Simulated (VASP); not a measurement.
# La3Fe: single point with PBE

Crystal: La3Fe.

```
La Fe
1.0
     0.00000    3.81301    3.81301
     3.81301    0.00000    3.81301
     3.81301    3.81301    0.00000
La Fe
3 1
Direct
  0.25000 0.25000 0.25000
  0.75000 0.75000 0.75000
  0.00000 0.00000 0.00000
  0.50000 0.50000 0.50000
```

The cell was generated, and may not be a known phase.

```
Program             : VASP 6.6.1
Task                : single point
Functional          : PBE
Potentials or basis : VASP PAW PBE potentials, release 64 (La, Fe)
Cutoff              : 600 eV
k mesh              : 10 × 10 × 10
Occupations         : gaussian, width 0.1 eV
Spin                : collinear spin
Starting moments    : [-0.17, -0.17, -0.17, 2.94] μB
```

```
Pressure                                              : -2.2 GPa
Net moment                                            : 0.00 μB per cell
Valence electrons inside the program's atomic spheres : La 8.71, 8.81 (each value once); Fe 6.83
```

Levels at points of the mesh, in eV from the Fermi level:
Spin up:
| k point | band 17 | band 18 | band 19 | band 20 | band 21 | band 22 | band 23 | band 24 | band 25 | band 26 |
| --- | --- | --- | --- | --- | --- | --- | --- | --- | --- | --- |
| (0.00, 0.00, 0.00) | -0.37 | -0.37 | -0.24 | -0.24 | -0.24 | 0.55 | 0.55 | 1.37 | 1.37 | 1.37 |
| (0.50, 0.00, 0.00) | -0.69 | -0.64 | -0.64 | -0.60 | -0.60 | -0.03 | 0.21 | 0.21 | 1.19 | 1.19 |
| (0.50, 0.50, 0.00) | -0.76 | -0.76 | -0.67 | -0.38 | 0.24 | 0.40 | 0.40 | 0.87 | 0.87 | 1.35 |
Spin down:
| k point | band 19 | band 20 | band 21 | band 22 | band 23 | band 24 |
| --- | --- | --- | --- | --- | --- | --- |
| (0.00, 0.00, 0.00) | -0.24 | -0.24 | -0.24 | 0.55 | 0.55 | 1.37 |
| (0.50, 0.00, 0.00) | -0.64 | -0.60 | -0.60 | -0.03 | 0.21 | 0.21 |
| (0.50, 0.50, 0.00) | -0.67 | -0.38 | 0.24 | 0.40 | 0.40 | 0.87 |

It took 14 min on 1 thread of Intel(R) Xeon(R) 6975P-C (Granite Rapids) (shared host), peak memory 0.62 GiB.

Caveat: the moments typed at the start vanished in this run; spin-orbit coupling is left out, which moves the levels of the heavy elements.
